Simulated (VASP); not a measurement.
A run of VASP 6.6.1:

INCAR

```
SYSTEM = Ga12HO18
PREC = Accurate
ENCUT = 520
EDIFF = 1E-6
ISMEAR = -1
SIGMA = 0.01
LREAL = Auto
LASPH = .TRUE.
NELM = 120
ALGO = Normal
ISIF = 2
LWAVE = .FALSE.
LCHARG = .FALSE.
GGA = PE
NELECT = 266.0
NBANDS = 154
GGA_COMPAT = .FALSE.
```

The input KPOINTS:

```
regular mesh
0
G
  1 1 1
  0 0 0
```

Contents of POSCAR:

```
Ga12HO18
1.0
    0.0000000000      9.2496621800      0.0000000000
   -1.3977182400      0.0000000000      5.7085775500
    6.2279771500     -1.5416103600      0.0067278600
Ga O H
12 18 1
Direct
    0.1210420337      0.6819195460      0.6851614233
    0.2299703373      0.3236764045      0.3315614529
    0.3050742599      0.2063846262      0.8344442437
    0.0283507827      0.7611254282      0.1632911527
    0.4556001075      0.6978642806      0.6876187709
    0.5524626281      0.3140807755      0.3244607969
    0.6381872072      0.2187449802      0.8274123150
    0.3663959404      0.7943096179      0.1825229835
    0.7845016772      0.7001526266      0.6778126876
    0.8782934539      0.3272133469      0.3242351139
    0.9720925926      0.2156138237      0.8328733399
    0.6985856031      0.8008009524      0.1763487903
    0.1709151683      0.7384883011      0.0057791697
    0.1665209655      0.2528969984      1.0108815683
    0.2691663879      0.4247402082      0.6524093649
    0.0626365909      0.5515093766      0.3505549793
    0.0445317908      0.0777099313      0.3470598358
    0.2851612124      0.8939873112      0.6818980721
    0.5028689964      0.7442866853      0.0079763770
    0.5011503294      0.2653701362      1.0023746058
    0.6075888255      0.4390501274      0.6494965568
    0.3954601454      0.5727895558      0.3603128664
    0.3869486873      0.1066182927      0.3281969717
    0.6195949597      0.9052523118      0.6821083564
    0.8345171616      0.7451387035     -0.0020106768
    0.8351257182      0.2613038613      1.0046723415
    0.9402255711      0.4372837108      0.6526480560
    0.7308759856      0.5793366272      0.3550604608
    0.7189321211      0.1118037234      0.3270677056
    0.9591372284      0.9056944363      0.6660525544
    1.0371425752      1.0350154803      0.4865262002
```

Potentials or basis: VASP PAW PBE potentials, release 64 (Ga_d, O, H).

The run is started by

```sh
$ cat potpaw_PBE.64/Ga_d/POTCAR potpaw_PBE.64/O/POTCAR potpaw_PBE.64/H/POTCAR > POTCAR
$ mpirun -np 1 vasp_gam > vasp.out
```

Hardware: 1 thread of Intel(R) Xeon(R) Processor (Emerald Rapids) (shared host).

**Question.** Estimate the wall time of this run.

**Answer.** It took 3.7 min on 1 thread of Intel(R) Xeon(R) Processor (Emerald Rapids) (shared host), peak memory 0.37 GiB. Counts: scf iterations 19, k points 1.
